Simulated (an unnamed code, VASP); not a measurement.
MoI3 in VASP and in the unnamed code

```
CELL_PARAMETERS angstrom
10.79434 0.00000 0.00000
-5.39717 9.34817 0.00000
0.00000 0.00000 3.78110
ATOMIC_POSITIONS crystal
Mo 0.33333 0.66667 0.75000
Mo 0.66667 0.33333 0.25000
I 0.21939 0.43878 0.25000
I 0.21939 0.78061 0.25000
I 0.56122 0.78061 0.25000
I 0.78061 0.56122 0.75000
I 0.78061 0.21939 0.75000
I 0.43878 0.21939 0.75000
```

Alike in both runs: task single point; functional PBE; k mesh 3 × 3 × 6; occupations gaussian, width 0.1 eV; collinear spin.

|  | VASP | unnamed code |
| --- | --- | --- |
| version | VASP 6.6.1 | unnamed code |
| potentials or method | VASP PAW PBE potentials, release 64 (Mo_sv, I) | scalar-relativistic, plane waves, PAW |
| plane-wave cutoff (eV) | 520 | 420 |
| valence electrons in the cell | 70 | 130 |

|  | VASP | unnamed code | unnamed code less VASP |
| --- | --- | --- | --- |
| gap on the k mesh at the Fermi level (eV) | none | none | - |
| pressure (GPa) | -0.5 | -0.5 | 0.00 |
| traceless stress, the component that is largest in VASP (GPa) | -0.63 | -0.63 | +0.003 |
| rms of the force components (eV/Å) | 0.075 | 0.075 | +0.0004 |
| net moment per atom (μB) | 0.67 | 0.67 | 0.000 |
| size of the moment on the site where the two differ most (μB) | 2.22 | 2.09 | -0.131 |

Site moments also hang on the region over which each program counts them. Atom by atom the forces differ by 0.000 eV/Å (rms over components). A gap of «none» marks a metal or a gap that the smearing closes. VASP's potentials hold 70 valence electrons a cell and the unnamed code's 130, so a difference there can come from the potentials and not from the codes.

Spin-orbit coupling is off throughout.

Run times:

- unnamed code: 99 s of wall time on 1 thread of an Intel Xeon Platinum 8259CL (Skylake/Cascade Lake), started by `dft run input.yaml --threads 1 --pin off --max-ram 2560MiB --backend cpu --events-out ev --progress --plain --runs-dir out`.

Each run was timed once on a host shared with other jobs, which can slow it. A time includes anything else that the run computed. The unnamed code was a development build.
